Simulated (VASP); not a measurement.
# BN (P6_3/mmc) in VASP: single point with PBE0

Aim: the single point of BN with PBE0.

Everything below comes from runs of VASP 6.6.1. Logs are shortened: lines on timing, memory, paths and dates and some standing lists are left out, and cuts for length are marked.

### Step 1. The cell of the first run

The structure is hexagonal, space group P6_3/mmc (No. 194). The conventional cell has a = 2.506 Å, b = 2.506 Å, c = 6.614 Å, α = 90.00°, β = 90.00°, γ = 120.00°. Within 1.9 Å of B (site symmetry -6m2) lie 3 N at 1.45 Å. N (site symmetry -6m2) has 3 B at 1.45 Å within 1.9 Å.

### Step 2. Single point, PBE0

The input, POSCAR:

```
BN
1.0
    2.5064254183      0.0000000000      0.0000000000
   -1.2532127092      2.1706280850      0.0000000000
    0.0000000000      0.0000000000      6.6141241205
B N
2 2
Direct
    0.3333333333      0.6666666667      0.2500000000
    0.6666666667      0.3333333333      0.7500000000
    0.3333333333      0.6666666667      0.7500000000
    0.6666666667      0.3333333333      0.2500000000
```

The input, INCAR.step1:

```
SYSTEM = BN
PREC = Accurate
ENCUT = 520
EDIFF = 1E-5
ISMEAR = 0
SIGMA = 0.02
LREAL = .False.
LASPH = .True.
NELM = 80
ALGO = Normal
ISIF = 2
LWAVE = .True.
LCHARG = .False.
GGA = PE
NBANDS = 16
KPAR = 4
```

The input, INCAR.step2:

```
SYSTEM = BN
PREC = Accurate
ENCUT = 520
EDIFF = 1E-7
ISMEAR = 0
SIGMA = 0.02
LREAL = .False.
LASPH = .True.
NELM = 80
ALGO = Normal
ISIF = 2
LWAVE = .False.
LCHARG = .False.
GGA = PE
LHFCALC = .True.
AEXX = 0.25
PRECFOCK = Normal
ISTART = 1
NBANDS = 16
KPAR = 4
```

The input, KPOINTS:

```
Automatic mesh
0
Gamma
  12 12 4
  0 0 0
```

Potentials or basis: VASP PAW PBE potentials, release 64 (B, N).

Run with:

```bash
$ cat potpaw_PBE.64/B/POTCAR potpaw_PBE.64/N/POTCAR > POTCAR
$ cp INCAR.step1 INCAR
$ mpirun -np 4 vasp_std > vasp.out
$ cp INCAR.step2 INCAR
$ mpirun -np 4 vasp_std > vasp.out
```

OUTCAR:

```text
SYSTEM = BN
   PREC = Accurate
   ENCUT = 520
   EDIFF = 1E-7
   ISMEAR = 0
   LREAL = .False.
   LASPH = .True.
   NELM = 80
   ISIF = 2
   GGA = PE
   LHFCALC = .True.
   AEXX = 0.25
   PRECFOCK = Normal
   ISTART = 1

 ion  position               nearest neighbor table
   1  0.333  0.667  0.250-   4 1.45   4 1.45   4 1.45
   2  0.667  0.333  0.750-   3 1.45   3 1.45   3 1.45
   3  0.333  0.667  0.750-   2 1.45   2 1.45   2 1.45
   4  0.667  0.333  0.250-   1 1.45   1 1.45   1 1.45

  LATTYP: Found a hexagonal cell.
 ALAT       =     2.5064254183
 C/A-ratio  =     2.6388673177

  Lattice vectors:

 A1 = (   2.5064254183,   0.0000000000,   0.0000000000)
 A2 = (  -1.2532127092,   2.1706280850,   0.0000000000)
 A3 = (   0.0000000000,   0.0000000000,   6.6141241205)

Analysis of symmetry for initial positions (statically):
=====================================================================
 Subroutine PRICEL returns:
 Original cell was already a primitive cell.

 Routine SETGRP: Setting up the symmetry group for a
 hexagonal supercell.

 Subroutine GETGRP returns: Found 24 space group operations
 (whereof 12 operations were pure point group operations)
 out of a pool of 24 trial point group operations.

The static configuration has the point symmetry D_3d.
 The point group associated with its full space group is D_6h.

Analysis of symmetry for dynamics (positions and initial velocities):
=====================================================================
 Subroutine PRICEL returns:
 Original cell was already a primitive cell.

 Routine SETGRP: Setting up the symmetry group for a
 hexagonal supercell.

 Subroutine GETGRP returns: Found 24 space group operations
 (whereof 12 operations were pure point group operations)
 out of a pool of 24 trial point group operations.

The dynamic configuration has the point symmetry D_3d.
 The point group associated with its full space group is D_6h.

 Subroutine INISYM returns: Found 24 space group operations
 (whereof 12 operations are pure point group operations),
 and found     1 'primitive' translations

----------------------------------------------------------------------------------------

                                     Primitive cell

  volume of cell :      35.9843

  direct lattice vectors                    reciprocal lattice vectors
     2.506425418  0.000000000  0.000000000     0.398974569  0.230348075  0.000000000
    -1.253212709  2.170628085  0.000000000     0.000000000  0.460696149  0.000000000
     0.000000000  0.000000000  6.614124120     0.000000000  0.000000000  0.151191599

  length of vectors
     2.506425418  2.506425418  6.614124120     0.460696149  0.460696149  0.151191599

  position of ions in fractional coordinates (direct lattice)
     0.333333333  0.666666667  0.250000000
     0.666666667  0.333333333  0.750000000
     0.333333333  0.666666667  0.750000000
     0.666666667  0.333333333  0.250000000

  ion indices of the primitive-cell ions
   primitive index   ion index
                 1           1
                 2           2
                 3           3
                 4           4

----------------------------------------------------------------------------------------

 KPOINTS: Automatic mesh

Automatic generation of k-mesh.
 Grid dimensions read from file:
 generate k-points for:   12   12    4

 Generating k-lattice:

  Cartesian coordinates                     Fractional coordinates (reciprocal lattice)
     0.033247881  0.019195673  0.000000000     0.083333333  0.000000000  0.000000000
     0.000000000  0.038391346  0.000000000     0.000000000  0.083333333  0.000000000
     0.000000000  0.000000000  0.037797900     0.000000000  0.000000000  0.250000000

  Length of vectors
     0.038391346  0.038391346  0.037797900

  Shift w.r.t. Gamma in fractional coordinates (k-lattice)
     0.000000000  0.000000000  0.000000000

 Subroutine IBZKPT returns following result:
 ===========================================

 Found     57 irreducible k-points:

 Following reciprocal coordinates:
            Coordinates               Weight
  0.000000  0.000000  0.000000      1.000000
  0.083333  0.000000  0.000000      6.000000
  0.166667 -0.000000  0.000000      6.000000
  0.250000  0.000000  0.000000      6.000000
  0.333333  0.000000  0.000000      6.000000
  0.416667 -0.000000  0.000000      6.000000
[... 16 lines left out ...]
  0.250000  0.000000  0.250000     12.000000
  0.333333  0.000000  0.250000     12.000000
 [... further k-points ...]
   k-points           NKPTS =     57   k-points in BZ     NKDIM =    576   number of bands    NBANDS=     16
   number of dos      NEDOS =    301   number of ions     NIONS =      4
   total plane-waves  NPLWV =  20000
   dimension x,y,z NGX =    20 NGY =   20 NGZ =   50
   dimension x,y,z NGXF=    40 NGYF=   40 NGZF=  100
   ions per type =               2   2
   NGX,Y,Z   is equivalent  to a cutoff of  13.27, 13.27, 12.57 a.u.
   NGXF,Y,Z  is equivalent  to a cutoff of  26.53, 26.53, 25.13 a.u.
 SYSTEM =  BN
   PREC   = accura    normal or accurate (medium, high low for compatibility)
   ISTART =      1    job   : 0-new  1-cont  2-samecut
   ICHARG =      0    charge: 1-file 2-atom 10-const
   ISPIN  =      1    spin polarized calculation?
   LNONCOLLINEAR =      F non collinear calculations
   LSORBIT =      F    spin-orbit coupling
   LASPH  =      T    aspherical Exc in radial PAW
   ENCUT  =  520.0 eV  38.22 Ry    6.18 a.u.   4.66  4.66 12.30*2*pi/ulx,y,z
   NELM   =     80;   NELMIN=  2; NELMDL=  0     # of ELM steps
   EDIFF  = 0.1E-06   stopping-criterion for ELM
   LREAL  =      F    real-space projection
   EDIFFG = 0.1E-05   stopping-criterion for IOM
   NSW    =      0    number of steps for IOM
   IBRION =     -1    ionic relax: 0-MD 1-quasi-New 2-CG
   NFREE  =      0    steps in history (QN), initial steepest desc. (CG)
   ISIF   =      2    stress and relaxation
   ISYM   =      3    0-nonsym 1-usesym 2-fastsym
   POTIM  = 0.5000    time-step for ionic-motion
   TEBEG  =    0.0;   TEEND  =   0.0 temperature during run
   PSTRESS=    0.0 pullay stress
   NELECT =      16.0000    total number of electrons
   NUPDOWN=      -1.0000    fix difference up-down
   EMIN   =  10.00;   EMAX   =-10.00  energy-range for DOS
   EFERMI =   0.00;   METHOD = LEGACY
   ISMEAR =     0;   SIGMA  =   0.02  broadening in eV -4-tet -1-fermi 0-gaus
   EFERMI_NEDOS =   21; number of points for ismear=-14 and -15
   IALGO  =     38    algorithm
   IMIX   =      1    mixing-type and parameters
     AMIX     =   0.40;   BMIX     =  1.00
     AMIX_MAG =   1.60;   BMIX_MAG =  1.00
  volume/ion in A,a.u.               =       9.00        60.71
  Fermi-wavevector in a.u.,A,eV,Ry     =   1.249522  2.361255 21.242854  1.561306
  Thomas-Fermi vector in A             =   2.383559
   LORBIT       =      0    0 simple, 1 ext, 2 COOP (PROOUT), +10 PAW based schemes
   GGA     = PE    functional components
   LHFCALC =     T    Hartree Fock is set to
   PRECFOCK=normal    Normal, Fast or Accurate (Low or Medium for compatibility)
   ENCUT4O =  -1.0   cutoff for four orbital integrals eV
   NKREDX  =     1    reduce k-point grid by
   NKREDY  =     1    reduce k-point grid by
   NKREDZ  =     1    reduce k-point grid by
   AEXX    =    0.2500 exact exchange contribution
   HFSCREEN=    0.0000 screening length (either q_TF or 0.3 A-1)
   HFSCREENC=   0.0000 screening length for correlation (either q_TF or 0.3 A-1)
   ENCUTFOCK=  -1.0 apply spherical cutoff to Coloumb kernel
   IVDW    =     0    specifies the selected vdW correction
   LEPSILON=     F    determine dielectric tensor
   LRPA    =     F    only Hartree local field effects (RPA)
 non-spin polarized calculation
 Gauss-broadening in eV      SIGMA  =   0.02
  energy-cutoff  :      520.00
  volume of cell :       35.98
 maximum number of plane-waves:       992
 NGX is ok and might be reduce to    20

 number of electron      15.9999997 magnetization

 Free energy of the ion-electron system (eV)
  ---------------------------------------------------
  ext. energy  EPLUGINS =         0.00000000
  ---------------------------------------------------
  free energy    TOTEN  =       -42.67471291 eV

  energy without entropy =      -42.67471291  energy(sigma->0) =      -42.67471291

 E-fermi :   1.1922     XC(G=0):  -7.9519

 val. band max:        1.0900531104   @ k =   0.3333   0.3333   0.5000
 cond. band min:       7.4144465892   @ k =   0.5000   0.0000   0.0000
 fundamental gap:      6.3243934788
 Fermi energy:         1.1922439120

 k-point     1 :       0.0000    0.0000    0.0000
  band No.  band energies     occupation
      1     -18.5298      2.00000
      2     -18.2076      2.00000
      3      -5.7476      2.00000
      4      -3.3764      2.00000
      5      -0.4947      2.00000
      6      -0.4947      2.00000
[... 8 lines left out ...]
     15      15.9128      0.00000
     16      17.1168      0.00000

 k-point     2 :       0.0833    0.0000    0.0000
  band No.  band energies     occupation
      1     -18.3823      2.00000
      2     -18.0651      2.00000
      3      -5.5414      2.00000
      4      -3.1913      2.00000
      5      -1.1014      2.00000
      6      -1.0602      2.00000
[... 8 lines left out ...]
     15      16.4361      0.00000
     16      16.5434      0.00000

 k-point     3 :       0.1667   -0.0000    0.0000
  band No.  band energies     occupation
      1     -17.9479      2.00000
      2     -17.6460      2.00000
      3      -4.9294      2.00000
      4      -2.6469      2.00000
      5      -2.6461      2.00000
      6      -2.5961      2.00000
[... 8 lines left out ...]
     15      17.6273      0.00000
     16      17.6302      0.00000
[... 362 lines left out ...]
 k-point    23 :       0.2500    0.0000    0.2500
  band No.  band energies     occupation
      1     -17.2173      2.00000
      2     -17.0230      2.00000
      3      -4.6165      2.00000
      4      -4.5577      2.00000
      5      -3.6522      2.00000
      6      -2.2442      2.00000
[... 8 lines left out ...]
     15      19.9427      0.00000
     16      20.0402      0.00000

 k-point    24 :       0.3333    0.0000    0.2500
  band No.  band energies     occupation
      1     -16.3461      2.00000
      2     -16.1826      2.00000
      3      -6.5589      2.00000
      4      -6.4921      2.00000
      5      -2.9279      2.00000
      6      -2.8781      2.00000
[... 8 lines left out ...]
     15      20.4999      0.00000
     16      22.6507      0.00000

 [... further k-points ...]

------------------------ aborting loop because EDIFF is reached ----------------------------------------

  FORCE on cell =-STRESS in cart. coord.  units (eV):
  Direction    XX          YY          ZZ          XY          YZ          ZX
  --------------------------------------------------------------------------------------
  -------------------------------------------------------------------------------------
  Total       -0.9837217     -0.9837217      0.4871518      0.0000000     -0.0000000     -0.0000000
  in kB      -43.7996155    -43.7996155     21.6901402      0.0000000     -0.0000000     -0.0000000
  external PRESSURE =     -21.9696969 kB  Pullay stress =       0.0000000 kB

 VOLUME and BASIS-vectors are now :
 -----------------------------------------------------------------------------
  energy-cutoff  :      520.00
  volume of cell :       35.98
      direct lattice vectors                 reciprocal lattice vectors
     2.506425418  0.000000000  0.000000000     0.398974569  0.230348075  0.000000000
    -1.253212709  2.170628085  0.000000000     0.000000000  0.460696149  0.000000000
     0.000000000  0.000000000  6.614124120     0.000000000  0.000000000  0.151191599

 POSITION                                       TOTAL-FORCE (eV/Angst)
 -----------------------------------------------------------------------------------
     -0.00000      1.44709      1.65353         0.000000      0.000000     -0.000000
      1.25321      0.72354      4.96059        -0.000000      0.000000      0.000000
     -0.00000      1.44709      4.96059         0.000000     -0.000000      0.000000
      1.25321      0.72354      1.65353        -0.000000      0.000000     -0.000000
 -----------------------------------------------------------------------------------
    total drift:                                0.000000      0.000000      0.000000

  FREE ENERGIE OF THE ION-ELECTRON SYSTEM (eV)
  ---------------------------------------------------
  free  energy   TOTEN  =       -42.6747129132 eV

  energy  without entropy=      -42.6747129132  energy(sigma->0) =      -42.67471291
```

Wall time 44 min (4 MPI ranks of Intel Xeon Platinum 8488C (Sapphire Rapids), shared host); peak memory 0.21 GiB.

What came out:

```
Free energy            : -42.6747 eV
Pressure               : -2.2 GPa
Band gap on the k mesh : 6.32 eV (least direct gap 6.79 eV)
```

Stress tensor (GPa, compression positive):
```
-4.38  0.00  0.00
 0.00 -4.38  0.00
 0.00  0.00  2.17
```

Levels at points of the mesh, in eV from the valence-band top:
```csv
k point,band 4,band 5,band 6,band 7,band 8,band 9,band 10,band 11,band 12,band 13
"(0.00, 0.00, 0.00)",-4.47,-1.58,-1.58,-1.54,-1.54,7.19,12.85,14.04,14.04,14.19
"(0.50, 0.00, 0.00)",-9.77,-4.63,-4.56,-1.57,-0.47,6.32,7.87,11.81,12.25,14.90
"(0.00, 0.00, 0.50)",-5.78,-1.56,-1.56,-1.56,-1.56,9.78,9.78,14.12,14.12,14.12
"(0.50, 0.00, 0.50)",-9.81,-4.60,-4.60,-1.00,-1.00,6.82,6.82,12.25,12.25,15.93
```

Caveat: the stress differs along the axes, from -4 to 2 GPa; the PAW data sets were made with another functional, which shifts forces and pressure a little; this functional lacks dispersion, which binds layers or chains, so the pressure and a relaxed spacing across them are unreliable. A k mesh can miss the band edges.
